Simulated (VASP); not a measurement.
Write the native input for VASP 6.6.1 that does the following.

| Quantity | Value |
| --- | --- |
| Task | single point |
| Functional | PBE |
| Potentials or basis | VASP PAW PBE potentials, release 64 (As) |
| Cutoff | 520 eV |
| k mesh | 9 × 9 × 1 |
| Occupations | gaussian, width 0.02 eV |
| Spin | no spin polarisation |
| Dipole correction | yes |
| Further INCAR settings | ALGO = Normal; EDIFF = 1e-07; NBANDS = 12 |

The structure of As lies in POSCAR:

```
As
1.0
    3.7860000000      0.0000000000      0.0000000000
   -1.8930000000      3.2787721787      0.0000000000
    0.0000000000      0.0000000000     28.0000000000
As
2
Direct
    0.3333333333      0.6666666667      0.5266071429
    0.6666666667      0.3333333333      0.4733928571
```

The input as run:

INCAR

```
SYSTEM = As
PREC = Accurate
ENCUT = 520
EDIFF = 1E-7
ISMEAR = 0
SIGMA = 0.02
LREAL = .False.
LASPH = .True.
NELM = 60
ALGO = Normal
ISIF = 2
LWAVE = .False.
LCHARG = .True.
LDIPOL = .True.
IDIPOL = 3
DIPOL = 0.5 0.5 0.500
GGA = PE
LELF = .True.
LVHAR = .True.
LVACPOTAV = .True.
NBANDS = 12
```

KPOINTS

```
regular mesh
0
Gamma
  9 9 1
  0 0 0
```

Potentials or basis: VASP PAW PBE potentials, release 64 (As).

The run is started by

```sh
$ cat potpaw_PBE.64/As/POTCAR > POTCAR
$ mpirun -np 1 vasp_std > vasp.out
```

It gave:

```yaml
Largest_force: 1.459 eV/Å
Band_gap_on_the_k_mesh: 1.44 eV, direct
Ionisation_potential_of_the_upper_face: 5.22 eV
```

Run time: 2.9 min on 1 thread of AMD EPYC 7R13, on a shared host, peak memory 0.34 GiB.
